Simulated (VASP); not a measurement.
# SiH3NF4 in VASP: notebook

The runs below take SiH3NF4 through single point, with PBE+D3(BJ).

Program: VASP 6.6.1. These are calculated values, not measurements. Logs are shortened: lines on timing, memory, paths and dates and some standing lists are left out, and cuts for length are marked.

**1. The cell of the first run**

The cell holds a disordered packing, 27 atoms: a = 6.202 Å, b = 6.122 Å, c = 5.956 Å, α = 90.62°, β = 88.82°, γ = 90.05°.

**2. Single point, PBE+D3(BJ)**

Input file INCAR:

```
SYSTEM = SiH3NF4
PREC     = Accurate       ! precision mode
ENCUT    = 520            ! plane-wave cutoff, eV
EDIFF    = 1E-6           ! SCF threshold, eV
ISMEAR   = -1             ! smearing method
SIGMA    = 0.02           ! smearing width, eV
LREAL    = .FALSE.        ! projectors in reciprocal space
LASPH    = .TRUE.         ! aspherical terms in the spheres
NELM     = 120            ! most SCF steps
ALGO     = Normal         ! electronic algorithm
ISIF     = 2              ! what is computed and relaxed
LWAVE    = .FALSE.        ! write WAVECAR
LCHARG   = .FALSE.        ! write CHGCAR
GGA      = PE             ! functional
IVDW     = 12             ! dispersion correction
NBANDS   = 79             ! bands
GGA_COMPAT= .FALSE.
```

Input file KPOINTS:

```
Automatic mesh
0
G
  1 1 1
  0 0 0
```

Input file POSCAR:

```
SiH3NF4
1.0
    6.2016870000     -0.0023270000      0.0624330000
   -0.0023270000      6.1214800000     -0.0326660000
    0.0624330000     -0.0326660000      5.9559180000
N H Si F
3 9 3 12
Direct
    0.8598140124      0.2627354262      0.7049797776
    0.5668956758      0.1609655737      0.4110810632
    0.4001611753      0.7272473925     -0.1102310340
    0.7382561101      0.1873928228      0.5878740826
    0.8071439353      0.4150522077      0.7241647179
    0.9831905579      0.2783233570      0.5927563433
    0.5676049142      0.2947587273      0.3103789056
    0.5622267237      0.0207315768      0.3122399799
    0.4191818325      0.1525208788      0.4952572328
    0.4960021840      0.8533190006     -0.0667054828
    0.2450367351      0.7842732758     -0.1027682563
    0.4294950856      0.6130173346      0.0053241427
    0.9033554142      0.6985535886      0.2626496475
    0.3912569273      0.6204932225      0.5732687535
   -0.0013681493      0.2073775930     -0.0501753694
    0.9863564273      0.4957295975      0.3888925791
    1.0862097703      0.8087300787      0.1193103468
    0.6894027777      0.6498106964      0.1193577938
    0.8594177064      0.8774603118      0.4517199688
    0.6466342702      0.5886349589      0.5789631476
    0.3029513769      0.8570199691      0.5058970340
    0.3852695947      0.5376323160      0.3064026000
    0.2733354070      0.4065962820      0.6776145549
    0.0043054196      0.4755198293     -0.0191297915
   -0.2356111400      0.0852477826      0.0333944514
    0.1626825312      0.0405299142     -0.1859885929
    0.1232479114      0.1779451422      0.1837026667
```

Potentials or basis: VASP PAW PBE potentials, release 64 (N, H, Si, F).

Command:

```
> cat potpaw_PBE.64/N/POTCAR potpaw_PBE.64/H/POTCAR potpaw_PBE.64/Si/POTCAR potpaw_PBE.64/F/POTCAR > POTCAR
> mpirun -np 1 vasp_gam > vasp.out
```

OUTCAR:

```text
SYSTEM = SiH3NF4
   PREC = Accurate
   ENCUT = 520
   EDIFF = 1E-6
   ISMEAR = -1
   LREAL = .FALSE.
   LASPH = .TRUE.
   NELM = 120
   ISIF = 2
   GGA = PE
   IVDW = 12
 IVDW          = 12

 ion  position               nearest neighbor table
   1  0.860  0.263  0.705-   5 0.99   6 1.01   4 1.13  15 1.75
   2  0.567  0.161  0.411-   7 1.02   8 1.04   9 1.04
   3  0.400  0.727  0.890-  12 1.01  10 1.01  11 1.02  14 1.99
   4  0.738  0.187  0.588-   1 1.13
   5  0.807  0.415  0.724-   1 0.99
   6  0.983  0.278  0.593-   1 1.01
   7  0.568  0.295  0.310-   2 1.02
   8  0.562  0.021  0.312-   2 1.04
   9  0.419  0.153  0.495-   2 1.04
  10  0.496  0.853  0.933-   3 1.01
  11  0.245  0.784  0.897-   3 1.02
  12  0.429  0.613  0.005-   3 1.01
  13  0.903  0.699  0.263-  16 1.55  17 1.56  19 1.58  18 1.62  24 2.23
  14  0.391  0.620  0.573-  20 1.60  21 1.61  23 1.62  22 1.66   3 1.99
  15  0.999  0.207  0.950-  27 1.62  26 1.64  24 1.65  25 1.70   1 1.75
  16  0.986  0.496  0.389-  13 1.55
  17  0.086  0.809  0.119-  13 1.56
  18  0.689  0.650  0.119-  13 1.62
  19  0.859  0.877  0.452-  13 1.58
  20  0.647  0.589  0.579-  14 1.60
  21  0.303  0.857  0.506-  14 1.61
  22  0.385  0.538  0.306-  14 1.66
  23  0.273  0.407  0.678-  14 1.62
  24  0.004  0.476  0.981-  15 1.65  13 2.23
  25  0.764  0.085  0.033-  15 1.70
  26  0.163  0.041  0.814-  15 1.64
  27  0.123  0.178  0.184-  15 1.62

  LATTYP: Found a triclinic cell.
 ALAT       =     5.9563347933
 B/A-ratio  =     1.0412446418
 C/A-ratio  =     1.0277406848
 COS(alpha) =     0.0008090257
 COS(beta)  =     0.0108239926
 COS(gamma) =     0.0205491917

  Lattice vectors:

 A1 = (  -0.0624330000,   0.0326660000,  -5.9559180000)
 A2 = (  -6.2016870000,   0.0023270000,  -0.0624330000)
 A3 = (  -0.0023270000,   6.1214800000,  -0.0326660000)

Analysis of symmetry for initial positions (statically):
=====================================================================
 Subroutine PRICEL returns:
 Original cell was already a primitive cell.

 Routine SETGRP: Setting up the symmetry group for a
 triclinic supercell.

 Subroutine GETGRP returns: Found  1 space group operations
 (whereof  1 operations were pure point group operations)
 out of a pool of  2 trial point group operations.

The static configuration has the point symmetry C_1 .

Analysis of symmetry for dynamics (positions and initial velocities):
[... 139 lines left out ...]
   EDIFFG = 0.1E-04   stopping-criterion for IOM
   NSW    =      0    number of steps for IOM
   IBRION =     -1    ionic relax: 0-MD 1-quasi-New 2-CG
   NFREE  =      0    steps in history (QN), initial steepest desc. (CG)
   ISIF   =      2    stress and relaxation
   ISYM   =      2    0-nonsym 1-usesym 2-fastsym
   POTIM  = 0.5000    time-step for ionic-motion
   TEBEG  =    0.0;   TEEND  =   0.0 temperature during run
   PSTRESS=    0.0 pullay stress
   NELECT =     120.0000    total number of electrons
   NUPDOWN=      -1.0000    fix difference up-down
   EMIN   =  10.00;   EMAX   =-10.00  energy-range for DOS
   EFERMI =   0.00;   METHOD = LEGACY
   ISMEAR =    -1;   SIGMA  =   0.02  broadening in eV -4-tet -1-fermi 0-gaus
   EFERMI_NEDOS =   21; number of points for ismear=-14 and -15
   IALGO  =     38    algorithm
   IMIX   =      4    mixing-type and parameters
     AMIX     =   0.40;   BMIX     =  1.00
     AMIX_MAG =   1.60;   BMIX_MAG =  1.00
  volume/ion in A,a.u.               =       8.37        56.51
  Fermi-wavevector in a.u.,A,eV,Ry     =   1.325510  2.504851 23.905132  1.756978
  Thomas-Fermi vector in A             =   2.454966
   LORBIT       =      0    0 simple, 1 ext, 2 COOP (PROOUT), +10 PAW based schemes
   GGA     = PE    functional components
   LHFCALC =     F    Hartree Fock is set to
   AEXX    =    0.0000 exact exchange contribution
   IVDW    =    12    specifies the selected vdW correction
   LEPSILON=     F    determine dielectric tensor
   LRPA    =     F    only Hartree local field effects (RPA)
 non-spin polarized calculation
  energy-cutoff  :      520.00
  volume of cell :      226.08
 maximum number of plane-waves:      3043
 NGX is ok and might be reduce to    48
   NGX = 23   NGY = 23   NGZ = 23

 number of electron     120.0000004 magnetization

 Free energy of the ion-electron system (eV)
  ---------------------------------------------------
  ext. energy  EPLUGINS =         0.00000000
  ---------------------------------------------------
  free energy    TOTEN  =      -139.09281593 eV

  energy without entropy =     -139.09281593  energy(sigma->0) =     -139.09281593

 E-fermi :   1.6460     XC(G=0):  -9.4795

 val. band max:        1.1609524927   @ k =   0.0000   0.0000   0.0000
 cond. band min:       6.0720454934   @ k =   0.0000   0.0000   0.0000
 fundamental gap:      4.9110930007
 Fermi energy:         1.6459643215

 k-point     1 :       0.0000    0.0000    0.0000
  band No.  band energies     occupation
      1     -24.1285      2.00000
      2     -23.3948      2.00000
      3     -23.1774      2.00000
      4     -23.0540      2.00000
      5     -22.9035      2.00000
      6     -22.6334      2.00000
[... 64 lines left out ...]
     71      11.1683      0.00000
     72      11.6064      0.00000
 [bands above 72 left out]

------------------------ aborting loop because EDIFF is reached ----------------------------------------

 Edisp (eV)   -2.24391

 E8    (eV) :    -0.6125

  FORCE on cell =-STRESS in cart. coord.  units (eV):
  Direction    XX          YY          ZZ          XY          YZ          ZX
  --------------------------------------------------------------------------------------
  -------------------------------------------------------------------------------------
  Total      21.43783    24.30886    18.83583    -4.63317    -4.41830    -4.83723
  in kB     151.92702   172.27364   133.48701   -32.83468   -31.31192   -34.28076
  external pressure =      152.56 kB  Pullay stress =        0.00 kB

 VOLUME and BASIS-vectors are now :
 -----------------------------------------------------------------------------
  energy-cutoff  :      520.00
  volume of cell :      226.08
      direct lattice vectors                 reciprocal lattice vectors
     6.201687000 -0.002327000  0.062433000     0.161263483  0.000052283 -0.001690160
    -0.002327000  6.121480000 -0.032666000     0.000052283  0.163363986  0.000895443
     0.062433000 -0.032666000  5.955918000    -0.001690160  0.000895443  0.167922858

 POSITION                                       TOTAL-FORCE (eV/Angst)
 -----------------------------------------------------------------------------------
      5.37570      1.58330      4.24390         0.327042     -0.793024     -1.884403
      3.54100      0.97060      2.47850        -1.022545     -0.917807      0.142166
      2.53553      4.42183      5.30062        -0.541973     -0.411322     -2.637779
      4.61470      1.12620      3.54130        -0.224942     -0.312309      0.416333
      5.04990      2.51520      4.34990        -0.481942      0.812268     -0.058006
      6.13380      1.68210      3.58270         0.158123      0.033099     -0.494811
[... 19 lines left out ...]
      1.05963      0.22113      4.85702        -0.406168      1.028245      0.083803
      0.77540      1.08300      1.09600         0.236758      0.461215      0.298115
 -----------------------------------------------------------------------------------
    total drift:                               -0.002022      0.000269     -0.000364

  FREE ENERGIE OF THE ION-ELECTRON SYSTEM (eV)
  ---------------------------------------------------
  free  energy   TOTEN  =      -141.3367293485 eV

  energy  without entropy=     -141.3367293484  energy(sigma->0) =     -141.33672935
```

stdout:

```text
POSCAR found type information on POSCAR N H SiF
 POSCAR found :  4 types and      27 ions
 scaLAPACK will be used
 -----------------------------------------------------------------------------
|                                                                             |
|                                                                             |
|     You have a (more or less) 'large supercell' and for larger cells it     |
|     might be more efficient to use real-space projection operators.         |
|     Therefore, try LREAL= Auto in the INCAR file.                           |
|     Mind: For very accurate calculation, you might also keep the            |
|     reciprocal projection scheme (i.e. LREAL=.FALSE.).                      |
|                                                                             |
 -----------------------------------------------------------------------------

 LDA part: xc-table for (Slater+PW92), standard interpolation
 POSCAR, INCAR and KPOINTS ok, starting setup
 FFT: planning ... GRIDC
 FFT: planning ... GRID_SOFT
 FFT: planning ... GRID
 WAVECAR not read
 entering main loop
```

Run time: 50 s. Hardware: 1 thread of Intel Xeon 8259CL, shared host; peak memory 0.32 GiB.

What came out:

```
Free energy                : -141.3367 eV
Pressure                   : 15.3 GPa
Largest force              : 2.724 eV/Å
Dispersion energy per atom : -0.083 eV
```

Forces on the atoms (eV/Å):
```
N    0.327 -0.793 -1.884
N   -1.023 -0.918  0.142
N   -0.542 -0.411 -2.638
H   -0.225 -0.312  0.416
H   -0.482  0.812 -0.058
H    0.158  0.033 -0.495
H   -0.214 -0.565 -0.004
H    0.343  1.146  0.388
H    0.665  0.502 -0.468
H    0.279  0.557 -0.487
H    0.623 -0.220  0.503
H   -0.636 -0.440  0.072
Si  -0.774  0.663 -0.757
Si   0.288  0.348  1.008
Si  -1.199 -1.953  0.793
F    0.218 -0.173  0.235
F   -0.513  0.020  0.724
F    2.078  0.538  1.241
F    0.304 -0.012 -0.094
F    0.207  0.166  0.059
F   -0.369 -0.714 -0.134
F   -0.868 -0.120  0.766
F    0.239  0.383 -0.429
F    0.385  0.009  0.269
F    0.900 -0.036  0.449
F   -0.406  1.028  0.084
F    0.237  0.461  0.298
```

Caveat: the k points lie up to 1.06 Å⁻¹ apart; the atoms stand as in a frame of molecular dynamics.

**3. Single point, PBE+D3(BJ)**

This run uses another cell than the first one, of 9.03 Å³/atom.

Input file INCAR:

```
  PREC = Accurate
  ENCUT = 520
  EDIFF = 1E-6
  ISMEAR = -1
  SIGMA = 0.02
  LREAL = False
  LASPH = True
  NELM = 120
  ALGO = Normal
  ISIF = 2
  LWAVE = False
  LCHARG = False
  GGA = PE
  IVDW = 12
  NBANDS = 79
  GGA_COMPAT = False
```

Input file KPOINTS:

```
Automatic mesh
0
Gamma
  1 1 1
```

Input file POSCAR:

```
SiH3NF4
1.0
    6.8884300000     -0.9509970000     -0.3487430000
   -0.9509970000      6.8674400000     -0.2307620000
   -0.3487430000     -0.2307620000      5.2850410000
N H Si F
3 9 3 12
Direct
    0.8727651724      0.2099325177      0.6283612922
    0.4675673471      0.1021124033      0.3280247971
    0.4154676934      0.7803387079     -0.1195139317
    0.7743271669      0.2902773447      0.5870959487
    0.9798540006      0.2640538360      0.5145373167
    0.7862657703      0.0681544316      0.5603612416
    0.5080936614      0.1905047211      0.1815038631
    0.4440613087     -0.0442778712      0.2531760156
    0.3376918863      0.1252715022      0.3685639494
    0.4911645379      0.9363210918     -0.1289947378
    0.2706386619      0.7787434134     -0.0780149621
    0.4912334378      0.7304152518      0.0278268999
    0.9545344130      0.7122342195      0.2927969315
    0.4112340990      0.6247741020      0.5863888539
   -0.0171625723      0.2130758320     -0.0454708907
    0.8618618275      0.4908640465      0.3798345270
    1.0689946678      0.8041205922      0.0461046345
    0.7404255555      0.7117712168      0.1430202678
    0.9775810017      0.8926195833      0.5067334788
    0.6547440722      0.6523372043      0.6336700226
    0.2353950317      0.7570685004      0.4955865074
    0.3823733059      0.5609417613      0.2695332083
    0.2924087401      0.4133926140      0.6724206695
    0.0110383235      0.4513856397     -0.0304799545
   -0.2313490753      0.0523654143      0.0291582558
    0.1630752505      0.1322046336     -0.1264362646
    0.0571565232      0.2414125882      0.2653417048
```

Potentials or basis: VASP PAW PBE potentials, release 64 (N, H, Si, F).

Command:

```
> cat potpaw_PBE.64/N/POTCAR potpaw_PBE.64/H/POTCAR potpaw_PBE.64/Si/POTCAR potpaw_PBE.64/F/POTCAR > POTCAR
> mpirun -np 1 vasp_gam > vasp.out
```

It took 55 s on 1 thread of Intel Xeon 8259CL, shared host; peak memory 0.33 GiB.

It converged, with:

```yaml
Free_energy: -142.6979 eV
Pressure: 6.8 GPa
Largest_force: 2.082 eV/Å
Dispersion_energy_per_atom: -0.077 eV
```

Forces on the atoms (eV/Å):
```
N   -1.362 -1.094  0.860
N    1.121  0.092 -0.633
N    0.341  1.753 -0.008
H   -0.571  0.361  0.634
H    0.167 -0.606 -0.171
H    0.480 -0.020 -0.464
H   -0.108 -0.446  0.675
H   -0.285  0.858  0.324
H   -0.723 -0.087  0.164
H   -0.335 -1.710  0.152
H    0.733 -0.308 -0.193
H    0.089  0.158  0.084
Si  -0.451  0.937 -1.265
Si  -0.001 -0.409 -1.128
Si  -1.256 -0.751  0.897
F    1.290  1.067 -0.216
F   -0.127 -0.697  1.958
F   -0.279 -0.289 -0.102
F   -0.261 -0.211 -0.226
F   -1.472  0.159 -0.043
F   -0.691 -0.772 -0.959
F    0.665 -0.057  1.240
F    0.522  0.581 -0.246
F    0.010  1.359  0.051
F    0.692  0.953 -1.235
F    0.235 -0.374  0.435
F    1.576 -0.446 -0.584
```

Stress tensor (GPa, compression positive):
```
 5.30 -1.64  0.18
-1.64  7.49  0.67
 0.18  0.67  7.54
```

Levels at points of the mesh, in eV from the Fermi level:
| k point | band 56 | band 57 | band 58 | band 59 | band 60 | band 61 | band 62 | band 63 | band 64 | band 65 |
| --- | --- | --- | --- | --- | --- | --- | --- | --- | --- | --- |
| (0.00, 0.00, 0.00) | -3.02 | -2.97 | -2.81 | -2.51 | -0.51 | 3.57 | 5.44 | 5.78 | 7.58 | 7.68 |

Caveat: the k points lie up to 1.20 Å⁻¹ apart; the atoms stand as in a frame of molecular dynamics.

(Continued in part 2 of 2.)
